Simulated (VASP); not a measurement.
# Sb7S (Fm-3m) in VASP: a series of runs

The runs below take Sb7S through relaxation of cell and atoms, single point, with PBE.

All numbers are computed with VASP 6.6.1; they aren't measurements. Logs are shortened: lines on timing, memory, paths and dates and some standing lists are left out, and cuts for length are marked.

### Step 1. The cell of the first run

It takes space group Fm-3m (No. 225, cubic). The conventional cell has a = 9.664 Å, b = 9.664 Å, c = 9.664 Å, α = 90.00°, β = 90.00°, γ = 90.00°. Sb (site symmetry mmm) has 10 Sb at 3.42 Å and 2 S at 3.42 Å within 4.5 Å. Within 4.5 Å of Sb (site symmetry m-3m) lie 12 Sb at 3.42 Å. S (site symmetry m-3m) has 12 Sb at 3.42 Å within 4.5 Å.

The cell was generated, and may not be a known phase.

### Step 2. Relaxation of cell and atoms, PBE

File INCAR:

```
PREC = Accurate
ENCUT = 500
EDIFF = 1E-7
ISMEAR = 0
SIGMA = 0.2
LREAL = F
LASPH = T
NELM = 120
ALGO = Normal
ISIF = 3
LWAVE = F
LCHARG = F
GGA = PE
IBRION = 2
NSW = 36
EDIFFG = -0.08
GGA_COMPAT = F
NELMIN = 4
```

File KPOINTS:

```
Automatic mesh
0
Gamma
  3 3 3
```

File POSCAR:

```
Sb7S
1.0
    0.0000000000      4.8319721700      4.8319721700
    4.8319721700      0.0000000000      4.8319721700
    4.8319721700      4.8319721700      0.0000000000
Sb S
7 1
Direct
    0.5000000000      0.0000000000      0.0000000000
    0.0000000000      0.5000000000      0.5000000000
    0.0000000000      0.5000000000      0.0000000000
    0.5000000000      0.0000000000      0.5000000000
    0.0000000000      0.0000000000      0.5000000000
    0.5000000000      0.5000000000      0.0000000000
    0.5000000000      0.5000000000      0.5000000000
    0.0000000000      0.0000000000      0.0000000000
```

Potentials or basis: VASP PAW PBE potentials, release 64 (Sb, S).

Command:

```bash
$ cat potpaw_PBE.64/Sb/POTCAR potpaw_PBE.64/S/POTCAR > POTCAR
$ mpirun -np 1 vasp_std > vasp.out
```

OUTCAR:

```text
PREC = Accurate
   ENCUT = 500
   EDIFF = 1E-7
   ISMEAR = 0
   LREAL = F
   LASPH = T
   NELM = 120
   ISIF = 3
   GGA = PE
   IBRION = 2
   NSW = 36
   EDIFFG = -0.08
   NELMIN = 4

 ion  position               nearest neighbor table
   1  0.500  0.000  0.000-   4 3.42   6 3.42   4 3.42   5 3.42   7 3.42   3 3.42   6 3.42   7 3.42
                             3 3.42   5 3.42
   2  0.000  0.500  0.500-   3 3.42   5 3.42   7 3.42   3 3.42   6 3.42   4 3.42   5 3.42   4 3.42
                             6 3.42   7 3.42
   3  0.000  0.500  0.000-   2 3.42   6 3.42   2 3.42   5 3.42   7 3.42   1 3.42   5 3.42   1 3.42
                             6 3.42   7 3.42
   4  0.500  0.000  0.500-   1 3.42   5 3.42   7 3.42   1 3.42   6 3.42   2 3.42   6 3.42   7 3.42
                             2 3.42   5 3.42
   5  0.000  0.000  0.500-   2 3.42   4 3.42   1 3.42   3 3.42   2 3.42   3 3.42   7 3.42   1 3.42
                             4 3.42   7 3.42
   6  0.500  0.500  0.000-   1 3.42   3 3.42   7 3.42   2 3.42   4 3.42   7 3.42   1 3.42   4 3.42
                             2 3.42   3 3.42
   7  0.500  0.500  0.500-   2 3.42   4 3.42   6 3.42   1 3.42   3 3.42   6 3.42   1 3.42   4 3.42
                             5 3.42   2 3.42   3 3.42   5 3.42
   8  0.000  0.000  0.000-

  LATTYP: Found a face centered cubic cell.
 ALAT       =     9.6639443400

  Lattice vectors:

 A1 = (   0.0000000000,   4.8319721700,   4.8319721700)
 A2 = (   4.8319721700,   0.0000000000,   4.8319721700)
 A3 = (   4.8319721700,   4.8319721700,   0.0000000000)

Analysis of symmetry for initial positions (statically):
=====================================================================
 Subroutine PRICEL returns:
 Original cell was already a primitive cell.

 Routine SETGRP: Setting up the symmetry group for a
 face centered cubic supercell.

 Subroutine GETGRP returns: Found 48 space group operations
 (whereof 48 operations were pure point group operations)
 out of a pool of 48 trial point group operations.

The static configuration has the point symmetry O_h .

Analysis of symmetry for dynamics (positions and initial velocities):
=====================================================================
 Subroutine PRICEL returns:
 Original cell was already a primitive cell.

 Routine SETGRP: Setting up the symmetry group for a
 face centered cubic supercell.

 Subroutine GETGRP returns: Found 48 space group operations
 (whereof 48 operations were pure point group operations)
 out of a pool of 48 trial point group operations.

The dynamic configuration has the point symmetry O_h .

 Subroutine INISYM returns: Found 48 space group operations
 (whereof 48 operations are pure point group operations),
 and found     1 'primitive' translations

----------------------------------------------------------------------------------------

                                     Primitive cell

  volume of cell :     225.6333
[... 71 lines left out ...]
   PREC   = accura    normal or accurate (medium, high low for compatibility)
   ISTART =      0    job   : 0-new  1-cont  2-samecut
   ICHARG =      2    charge: 1-file 2-atom 10-const
   ISPIN  =      1    spin polarized calculation?
   LNONCOLLINEAR =      F non collinear calculations
   LSORBIT =      F    spin-orbit coupling
   LASPH  =      T    aspherical Exc in radial PAW
   ENCUT  =  500.0 eV  36.75 Ry    6.06 a.u.  12.46 12.46 12.46*2*pi/ulx,y,z
   NELM   =    120;   NELMIN=  4; NELMDL= -5     # of ELM steps
   EDIFF  = 0.1E-06   stopping-criterion for ELM
   LREAL  =      F    real-space projection
   EDIFFG = -.8E-01   stopping-criterion for IOM
   NSW    =     36    number of steps for IOM
   IBRION =      2    ionic relax: 0-MD 1-quasi-New 2-CG
   NFREE  =      1    steps in history (QN), initial steepest desc. (CG)
   ISIF   =      3    stress and relaxation
   ISYM   =      2    0-nonsym 1-usesym 2-fastsym
   POTIM  = 0.5000    time-step for ionic-motion
   TEBEG  =    0.0;   TEEND  =   0.0 temperature during run
   PSTRESS=    0.0 pullay stress
   NELECT =      41.0000    total number of electrons
   NUPDOWN=      -1.0000    fix difference up-down
   EMIN   =  10.00;   EMAX   =-10.00  energy-range for DOS
   EFERMI =   0.00;   METHOD = LEGACY
   ISMEAR =     0;   SIGMA  =   0.20  broadening in eV -4-tet -1-fermi 0-gaus
   EFERMI_NEDOS =   21; number of points for ismear=-14 and -15
   IALGO  =     38    algorithm
   IMIX   =      4    mixing-type and parameters
     AMIX     =   0.40;   BMIX     =  1.00
     AMIX_MAG =   1.60;   BMIX_MAG =  1.00
  volume/ion in A,a.u.               =      28.20       190.33
  Fermi-wavevector in a.u.,A,eV,Ry     =   0.927260  1.752268 11.698449  0.859812
  Thomas-Fermi vector in A             =   2.053311
   LORBIT       =      0    0 simple, 1 ext, 2 COOP (PROOUT), +10 PAW based schemes
   GGA     = PE    functional components
   LHFCALC =     F    Hartree Fock is set to
   AEXX    =    0.0000 exact exchange contribution
   IVDW    =     0    specifies the selected vdW correction
   LEPSILON=     F    determine dielectric tensor
   LRPA    =     F    only Hartree local field effects (RPA)
 conjugate gradient relaxation of ions
 non-spin polarized calculation
 Gauss-broadening in eV      SIGMA  =   0.20
  energy-cutoff  :      500.00
  volume of cell :      225.63
 maximum number of plane-waves:      5769
 NGX is ok and might be reduce to    50

--------------------------------------- Ionic step        1  -------------------------------------------

 number of electron      40.9999996 magnetization

 Free energy of the ion-electron system (eV)
  ---------------------------------------------------
  ext. energy  EPLUGINS =         0.00000000
  ---------------------------------------------------
  free energy    TOTEN  =       -30.12079675 eV

  energy without entropy =      -29.89383519  energy(sigma->0) =      -30.00731597

 E-fermi :   7.1528     XC(G=0):  -9.8591

 val. band max:        6.8560152896   @ k =   0.3333   0.3333   0.0000
 cond. band min:       7.1850403209   @ k =   0.3333   0.0000   0.0000
 fundamental gap:      0.3290250314
 Fermi energy:         7.1527712499

 k-point     1 :       0.0000    0.0000    0.0000
  band No.  band energies     occupation
      1      -5.6280      2.00000
      2      -4.0184      2.00000
      3      -1.8292      2.00000
      4      -1.8292      2.00000
      5      -1.8292      2.00000
      6      -0.9233      2.00000
[... 184 lines left out ...]
--------------------------------------- Ionic step        3  -------------------------------------------

 number of electron      41.0000002 magnetization

 Free energy of the ion-electron system (eV)
  ---------------------------------------------------
  ext. energy  EPLUGINS =         0.00000000
  ---------------------------------------------------
  free energy    TOTEN  =       -30.30790141 eV

  energy without entropy =      -30.07105796  energy(sigma->0) =      -30.18947969

 E-fermi :   8.0249     XC(G=0): -10.1666

 val. band max:        7.7481673641   @ k =  -0.3333   0.3333   0.0000
 cond. band min:       8.0661767639   @ k =   0.3333   0.0000   0.0000
 fundamental gap:      0.3180093998
 Fermi energy:         8.0249419081

 k-point     1 :       0.0000    0.0000    0.0000
  band No.  band energies     occupation
      1      -5.2317      2.00000
      2      -3.3688      2.00000
      3      -1.0854      2.00000
      4      -1.0854      2.00000
      5      -1.0854      2.00000
      6      -0.0529      2.00000
[... 136 lines left out ...]
  FREE ENERGIE OF THE ION-ELECTRON SYSTEM (eV)
  ---------------------------------------------------
  free  energy   TOTEN  =       -30.3079014150 eV

  energy  without entropy=      -30.0710579623  energy(sigma->0) =      -30.18947969

 reached required accuracy - stopping structural energy minimisation
```

Wall time 2.8 min (1 thread of Intel Xeon 8481C, shared host); peak memory 0.36 GiB.

Results:

```yaml
Free_energy: -30.3079 eV
Relaxed_volume: 26.28 Å³/atom
Relaxed_cell: a = 6.674 Å, b = 6.674 Å, c = 6.674 Å, α = 60.00°, β = 60.00°, γ = 60.00°
Space_group_after_relaxing_to_0.1_Å: Fm-3m (No. 225)
Energy_gained_by_relaxing: 23.4 meV/atom
Ionic_steps: 3
Pressure_after_relaxing: 0.0 GPa
Band_gap_on_the_k_mesh: zero (an odd number of electrons rules out a gap without spin polarisation)
```

The path:
```tsv
step	energy change (eV)	largest force (eV/Å)	pressure (GPa)	volume (Å³)
1	0.0000	0.0000	-3.66	225.63
2	-0.1636	0.0000	1.53	205.24
3	-0.1871	0.0000	0.01	210.23
```

Final structure:
```cif
data_structure
_symmetry_space_group_name_H-M 'P 1'
_symmetry_Int_Tables_number 1
_cell_length_a 6.6743
_cell_length_b 6.6743
_cell_length_c 6.6743
_cell_angle_alpha 60.000
_cell_angle_beta 60.000
_cell_angle_gamma 60.000
_cell_volume 210.23
loop_
_atom_site_label
_atom_site_type_symbol
_atom_site_fract_x
_atom_site_fract_y
_atom_site_fract_z
_atom_site_occupancy
Sb1 Sb 0.50000 0.00000 0.00000 1
Sb2 Sb 0.00000 0.50000 0.50000 1
Sb3 Sb 0.00000 0.50000 0.00000 1
Sb4 Sb 0.50000 0.00000 0.50000 1
Sb5 Sb 0.00000 0.00000 0.50000 1
Sb6 Sb 0.50000 0.50000 0.00000 1
Sb7 Sb 0.50000 0.50000 0.50000 1
S1 S 0.00000 0.00000 0.00000 1
```

Levels at points of the mesh, in eV from the Fermi level:
```tsv
k point	band 17	band 18	band 19	band 20	band 21	band 22
(0.00, 0.00, 0.00)	-0.52	-0.52	0.64	0.64	0.64	2.42
```

Caveat: the k points lie up to 0.38 Å⁻¹ apart in the final cell, too coarse for converged energies and pressures of a metal; spin-orbit coupling is left out, which moves the levels of the heavy elements; an odd number of electrons without spin polarisation forces a metal; a magnetic or distorted state may lie lower.

### Step 3. Single point, PBE

This run uses another cell than the first one, of 26.55 Å³/atom.

File INCAR:

```
SYSTEM = Sb7S
PREC = Accurate ; ENCUT = 500
EDIFF = 1E-6 ; ISMEAR = 0
SIGMA = 0.2 ; LREAL = .False.
LASPH = .True. ; NELM = 120
ALGO = Normal ; ISIF = 2
LWAVE = .False. ; LCHARG = .True.
GGA = PE ; LELF = .True.
LVHAR = .True. ; NBANDS = 30
GGA_COMPAT = .False.
```

File KPOINTS:

```
regular mesh
0
Gamma
  3 3 3
  0 0 0
```

File POSCAR:

```
Sb7S
1.0
    0.0000000000      4.7357865039      4.7357865039
    4.7357865039      0.0000000000      4.7357865039
    4.7357865039      4.7357865039      0.0000000000
Sb S
7 1
Direct
    0.5000000000      0.0000000000      0.0000000000
    0.0000000000      0.5000000000      0.5000000000
    0.0000000000      0.5000000000      0.0000000000
    0.5000000000      0.0000000000      0.5000000000
    0.0000000000      0.0000000000      0.5000000000
    0.5000000000      0.5000000000      0.0000000000
    0.0000000000      0.0000000000      0.0000000000
    0.5000000000      0.5000000000      0.5000000000
```

Potentials or basis: VASP PAW PBE potentials, release 64 (Sb, S).

Command:

```bash
$ cat potpaw_PBE.64/Sb/POTCAR potpaw_PBE.64/S/POTCAR > POTCAR
$ mpirun -np 1 vasp_std > vasp.out
```

Wall time 57 s (1 thread of Intel Xeon 8481C, shared host); peak memory 0.34 GiB.

It converged, with:

```yaml
Free_energy: -30.3030 eV
Pressure: -0.6 GPa
Band_gap_on_the_k_mesh: zero (an odd number of electrons rules out a gap without spin polarisation)
```

Levels at points of the mesh, in eV from the Fermi level:
```
           k point  band 16  band 17  band 18  band 19  band 20  band 21  band 22  band 23
(0.00, 0.00, 0.00)    -0.51    -0.51    -0.51     0.63     0.63     0.63     2.38     2.38
```

Caveat: the k points lie up to 0.38 Å⁻¹ apart, too coarse for converged energies and pressures of a metal; spin-orbit coupling is left out, which moves the levels of the heavy elements; an odd number of electrons without spin polarisation forces a metal; a magnetic or distorted state may lie lower.

The gap in the log of VASP goes by the Fermi energy; the results here count the filled bands.